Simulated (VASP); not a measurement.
# RuS (F-43m) in VASP: single point with PBE

Aim: the single point of RuS with PBE.

Everything below comes from runs of VASP 6.6.1. Logs are shortened: lines on timing, memory, paths and dates and some standing lists are left out, and cuts for length are marked.

## 1. The cell of the first run

The structure is cubic, space group F-43m (No. 216). Conventional cell: a = 5.201 Å, b = 5.201 Å, c = 5.201 Å, α = 90.00°, β = 90.00°, γ = 90.00°. Ru (site symmetry -43m) has 4 S at 2.25 Å within 3.0 Å. Within 3.0 Å of S (site symmetry -43m) lie 4 Ru at 2.25 Å.

## 2. Single point, PBE

POSCAR

```
RuS
1.0
    0.0000000000      2.6005202394      2.6005202394
    2.6005202394      0.0000000000      2.6005202394
    2.6005202394      2.6005202394      0.0000000000
Ru S
1 1
Direct
    0.0000000000      0.0000000000      0.0000000000
    0.2500000000      0.2500000000      0.2500000000
```

INCAR.step1

```
PREC     = Accurate       # precision mode
ENCUT    = 520            # plane-wave cutoff, eV
EDIFF    = 1E-6           # SCF threshold, eV
ISMEAR   = 0              # smearing method
SIGMA    = 0.05           # smearing width, eV
LREAL    = F              # projectors in reciprocal space
LASPH    = T              # aspherical terms in the spheres
NELM     = 60             # most SCF steps
ALGO     = Normal         # electronic algorithm
ISIF     = 2              # what is computed and relaxed
LWAVE    = F              # write WAVECAR
LCHARG   = T              # write CHGCAR
LMAXMIX  = 4              # l up to which the mixer works
GGA      = PE             # functional
NBANDS   = 17             # bands
```

KPOINTS.step1

```
regular mesh
0
Gamma
  10 10 10
```

INCAR.step2

```
PREC     = Accurate       # precision mode
ENCUT    = 520            # plane-wave cutoff, eV
EDIFF    = 1E-6           # SCF threshold, eV
ISMEAR   = -5             # smearing method
SIGMA    = 0.05           # smearing width, eV
LREAL    = F              # projectors in reciprocal space
LASPH    = T              # aspherical terms in the spheres
NELM     = 60             # most SCF steps
ALGO     = Normal         # electronic algorithm
ISIF     = 2              # what is computed and relaxed
LWAVE    = F              # write WAVECAR
LCHARG   = F              # write CHGCAR
LMAXMIX  = 4              # l up to which the mixer works
GGA      = PE             # functional
LORBIT   = 11             # projections on sites
NBANDS   = 17             # bands
NEDOS    = 2001           # points of the DOS
ICHARG   = 11             # starting density
```

KPOINTS.step2

```
regular mesh
0
Gamma
  15 15 15
```

Potentials or basis: VASP PAW PBE potentials, release 64 (Ru_pv, S).

Launch:

```console
$ cat potpaw_PBE.64/Ru_pv/POTCAR potpaw_PBE.64/S/POTCAR > POTCAR
$ cp INCAR.step1 INCAR
$ cp KPOINTS.step1 KPOINTS
$ mpirun -np 1 vasp_std > vasp.out
$ cp INCAR.step2 INCAR
$ cp KPOINTS.step2 KPOINTS
$ mpirun -np 1 vasp_std > vasp.out
```

OUTCAR:

```text
PREC = Accurate
   ENCUT = 520
   EDIFF = 1E-6
   ISMEAR = -5
   LREAL = F
   LASPH = T
   NELM = 60
   ISIF = 2
   GGA = PE
   LORBIT = 11
   ICHARG = 11

 ion  position               nearest neighbor table
   1  0.000  0.000  0.000-   2 2.25   2 2.25   2 2.25   2 2.25
   2  0.250  0.250  0.250-   1 2.25   1 2.25   1 2.25   1 2.25

  LATTYP: Found a face centered cubic cell.
 ALAT       =     5.2010404788

  Lattice vectors:

 A1 = (   0.0000000000,   2.6005202394,   2.6005202394)
 A2 = (   2.6005202394,   0.0000000000,   2.6005202394)
 A3 = (   2.6005202394,   2.6005202394,   0.0000000000)

Analysis of symmetry for initial positions (statically):
=====================================================================
 Subroutine PRICEL returns:
 Original cell was already a primitive cell.

 Routine SETGRP: Setting up the symmetry group for a
 face centered cubic supercell.

 Subroutine GETGRP returns: Found 24 space group operations
 (whereof 24 operations were pure point group operations)
 out of a pool of 48 trial point group operations.

The static configuration has the point symmetry T_d .

Analysis of symmetry for dynamics (positions and initial velocities):
=====================================================================
 Subroutine PRICEL returns:
 Original cell was already a primitive cell.

 Routine SETGRP: Setting up the symmetry group for a
 face centered cubic supercell.

 Subroutine GETGRP returns: Found 24 space group operations
 (whereof 24 operations were pure point group operations)
 out of a pool of 48 trial point group operations.

The dynamic configuration has the point symmetry T_d .

 Subroutine INISYM returns: Found 24 space group operations
 (whereof 24 operations are pure point group operations),
 and found     1 'primitive' translations

----------------------------------------------------------------------------------------

                                     Primitive cell

  volume of cell :      35.1731

  direct lattice vectors                    reciprocal lattice vectors
     0.000000000  2.600520239  2.600520239    -0.192269221  0.192269221  0.192269221
     2.600520239  0.000000000  2.600520239     0.192269221 -0.192269221  0.192269221
     2.600520239  2.600520239  0.000000000     0.192269221  0.192269221 -0.192269221

  length of vectors
     3.677690992  3.677690992  3.677690992     0.333020059  0.333020059  0.333020059

  position of ions in fractional coordinates (direct lattice)
     0.000000000  0.000000000  0.000000000
     0.250000000  0.250000000  0.250000000

  ion indices of the primitive-cell ions
   primitive index   ion index
                 1           1
                 2           2

----------------------------------------------------------------------------------------

 KPOINTS: regular mesh

Automatic generation of k-mesh.
 Grid dimensions read from file:
 generate k-points for:   15   15   15

 Generating k-lattice:

  Cartesian coordinates                     Fractional coordinates (reciprocal lattice)
    -0.012817948  0.012817948  0.012817948     0.066666667  0.000000000  0.000000000
     0.012817948 -0.012817948  0.012817948     0.000000000  0.066666667  0.000000000
     0.012817948  0.012817948 -0.012817948     0.000000000  0.000000000  0.066666667

  Length of vectors
     0.022201337  0.022201337  0.022201337

  Shift w.r.t. Gamma in fractional coordinates (k-lattice)
     0.000000000  0.000000000  0.000000000

 TETIRR: Found    484 inequivalent tetrahedra from    20250

 Subroutine IBZKPT returns following result:
 ===========================================

 Found    120 irreducible k-points:

 Following reciprocal coordinates:
            Coordinates               Weight
  0.000000  0.000000  0.000000      1.000000
  0.066667  0.000000  0.000000      8.000000
  0.133333  0.000000  0.000000      8.000000
  0.200000  0.000000  0.000000      8.000000
  0.266667  0.000000  0.000000      8.000000
  0.333333  0.000000  0.000000      8.000000
[... 16 lines left out ...]
  0.133333  0.133333  0.000000      6.000000
  0.200000  0.133333  0.000000     24.000000
 [... further k-points ...]
   k-points           NKPTS =    120   k-points in BZ     NKDIM =    120   number of bands    NBANDS=     17
   number of dos      NEDOS =   2001   number of ions     NIONS =      2
   total plane-waves  NPLWV =  21952
   dimension x,y,z NGX =    28 NGY =   28 NGZ =   28
   dimension x,y,z NGXF=    56 NGYF=   56 NGZF=   56
   ions per type =               1   1
   NGX,Y,Z   is equivalent  to a cutoff of  12.66, 12.66, 12.66 a.u.
   NGXF,Y,Z  is equivalent  to a cutoff of  25.31, 25.31, 25.31 a.u.
 SYSTEM =  unknown system
   PREC   = accura    normal or accurate (medium, high low for compatibility)
   ISTART =      0    job   : 0-new  1-cont  2-samecut
   ICHARG =     11    charge: 1-file 2-atom 10-const
   ISPIN  =      1    spin polarized calculation?
   LNONCOLLINEAR =      F non collinear calculations
   LSORBIT =      F    spin-orbit coupling
   LASPH  =      T    aspherical Exc in radial PAW
   ENCUT  =  520.0 eV  38.22 Ry    6.18 a.u.   6.84  6.84  6.84*2*pi/ulx,y,z
   NELM   =     60;   NELMIN=  2; NELMDL=  0     # of ELM steps
   EDIFF  = 0.1E-05   stopping-criterion for ELM
   LREAL  =      F    real-space projection
   EDIFFG = 0.1E-04   stopping-criterion for IOM
   NSW    =      0    number of steps for IOM
   IBRION =     -1    ionic relax: 0-MD 1-quasi-New 2-CG
   NFREE  =      0    steps in history (QN), initial steepest desc. (CG)
   ISIF   =      2    stress and relaxation
   ISYM   =      2    0-nonsym 1-usesym 2-fastsym
   POTIM  = 0.5000    time-step for ionic-motion
   TEBEG  =    0.0;   TEEND  =   0.0 temperature during run
   PSTRESS=    0.0 pullay stress
   NELECT =      20.0000    total number of electrons
   NUPDOWN=      -1.0000    fix difference up-down
   EMIN   =  10.00;   EMAX   =-10.00  energy-range for DOS
   EFERMI =   0.00;   METHOD = LEGACY
   ISMEAR =    -5;   SIGMA  =   0.05  broadening in eV -4-tet -1-fermi 0-gaus
   EFERMI_NEDOS =   21; number of points for ismear=-14 and -15
   IALGO  =     38    algorithm
   IMIX   =      4    mixing-type and parameters
     AMIX     =   0.40;   BMIX     =  1.00
     AMIX_MAG =   1.60;   BMIX_MAG =  1.00
  volume/ion in A,a.u.               =      17.59       118.68
  Fermi-wavevector in a.u.,A,eV,Ry     =   1.356276  2.562989 25.027690  1.839483
  Thomas-Fermi vector in A             =   2.483292
   LORBIT       =     11    0 simple, 1 ext, 2 COOP (PROOUT), +10 PAW based schemes
   GGA     = PE    functional components
   LHFCALC =     F    Hartree Fock is set to
   AEXX    =    0.0000 exact exchange contribution
   IVDW    =     0    specifies the selected vdW correction
   LEPSILON=     F    determine dielectric tensor
   LRPA    =     F    only Hartree local field effects (RPA)
 non-spin polarized calculation
 Fermi weights with tetrahedron method with Bloechl corrections
  energy-cutoff  :      520.00
  volume of cell :       35.17
 maximum number of plane-waves:       962

 number of electron      19.9999998 magnetization

 Free energy of the ion-electron system (eV)
  ---------------------------------------------------
  ext. energy  EPLUGINS =         0.00000000
  ---------------------------------------------------
  free energy    TOTEN  =       -13.66103174 eV

  energy without entropy =      -13.66103174  energy(sigma->0) =      -13.66103174

 E-fermi :   8.1788     XC(G=0): -11.1487

 val. band max:        8.2222226784   @ k =  -0.2000   0.2000   0.0000
 cond. band min:       8.1383140943   @ k =  -0.2667   0.3333   0.0667
 fundamental gap:     -0.0839085840
 Fermi energy:         8.1788044942

 k-point     1 :       0.0000    0.0000    0.0000
  band No.  band energies     occupation
      1     -34.7837      2.00000
      2     -34.7837      2.00000
      3     -34.7837      2.00000
      4      -7.2710      2.00000
      5       1.9199      2.00000
      6       1.9199      2.00000
[... 9 lines left out ...]
     16      16.0510      0.00000
     17      19.2254      0.00000

 k-point     2 :       0.0667    0.0000    0.0000
  band No.  band energies     occupation
      1     -34.7858      2.00000
      2     -34.7840      2.00000
      3     -34.7840      2.00000
      4      -7.2349      2.00000
      5       1.8787      2.00000
      6       1.9437      2.00000
[... 9 lines left out ...]
     16      16.1091      0.00000
     17      19.2371      0.00000

 k-point     3 :       0.1333    0.0000    0.0000
  band No.  band energies     occupation
      1     -34.7918      2.00000
      2     -34.7849      2.00000
      3     -34.7849      2.00000
      4      -7.1320      2.00000
      5       1.7754      2.00000
      6       2.0095      2.00000
[... 9 lines left out ...]
     16      16.2761      0.00000
     17      19.2261      0.00000

 k-point     4 :       0.2000    0.0000    0.0000
  band No.  band energies     occupation
      1     -34.8007      2.00000
      2     -34.7863      2.00000
      3     -34.7863      2.00000
      4      -6.9779      2.00000
      5       1.6580      2.00000
      6       2.1023      2.00000
[... 9 lines left out ...]
     16      16.5186      0.00000
     17      19.2263      0.00000
[... 343 lines left out ...]
      1     -34.7888      2.00000
      2     -34.7853      2.00000
      3     -34.7842      2.00000
      4      -7.1765      2.00000
      5       1.8116      2.00000
      6       1.9754      2.00000
[... 9 lines left out ...]
     16      16.1819      0.00000
     17      19.2382      0.00000

 k-point    23 :       0.1333    0.1333    0.0000
  band No.  band energies     occupation
      1     -34.7919      2.00000
      2     -34.7867      2.00000
      3     -34.7867      2.00000
      4      -7.0856      2.00000
      5       1.6689      2.00000
      6       2.0786      2.00000
[... 9 lines left out ...]
     16      16.4966      0.00000
     17      19.7468      0.00000

 k-point    24 :       0.2000    0.1333    0.0000
  band No.  band energies     occupation
      1     -34.7977      2.00000
      2     -34.7882      2.00000
      3     -34.7879      2.00000
      4      -6.9707      2.00000
      5       1.5626      2.00000
      6       2.1620      2.00000
[... 9 lines left out ...]
     16      16.7639      0.00000
     17      19.2487      0.00000

 [... further k-points ...]
[... 5 lines left out ...]
  --------------------------------------------------------------------------------------
  -------------------------------------------------------------------------------------
  Total       -0.0317963     -0.0317963     -0.0317963     -0.0000000     -0.0000000     -0.0000000
  in kB       -1.4483578     -1.4483578     -1.4483578     -0.0000000     -0.0000000     -0.0000000
  external PRESSURE =      -1.4483578 kB  Pullay stress =       0.0000000 kB

 VOLUME and BASIS-vectors are now :
 -----------------------------------------------------------------------------
  energy-cutoff  :      520.00
  volume of cell :       35.17
      direct lattice vectors                 reciprocal lattice vectors
     0.000000000  2.600520239  2.600520239    -0.192269221  0.192269221  0.192269221
     2.600520239  0.000000000  2.600520239     0.192269221 -0.192269221  0.192269221
     2.600520239  2.600520239  0.000000000     0.192269221  0.192269221 -0.192269221

 POSITION                                       TOTAL-FORCE (eV/Angst)
 -----------------------------------------------------------------------------------
      0.00000      0.00000      0.00000        -0.000000     -0.000000     -0.000000
      1.30026      1.30026      1.30026         0.000000      0.000000      0.000000
 -----------------------------------------------------------------------------------
    total drift:                               -0.000000     -0.000000     -0.000001

  FREE ENERGIE OF THE ION-ELECTRON SYSTEM (eV)
  ---------------------------------------------------
  free  energy   TOTEN  =       -13.6610317423 eV

  energy  without entropy=      -13.6610317423  energy(sigma->0) =      -13.66103174

 total charge

# of ion       s       p       d       tot
------------------------------------------
    1        0.345   6.229   6.193  12.767
    2        1.322   2.332   0.000   3.653
--------------------------------------------------
tot          1.667   8.561   6.193  16.421
```

Run time: 1.8 min. Hardware: 1 thread of AMD EPYC 7R43 (Zen 3), shared host; peak memory 0.16 GiB.

Results:

* Valence electrons inside the program's atomic spheres: Ru 12.77; S 3.65
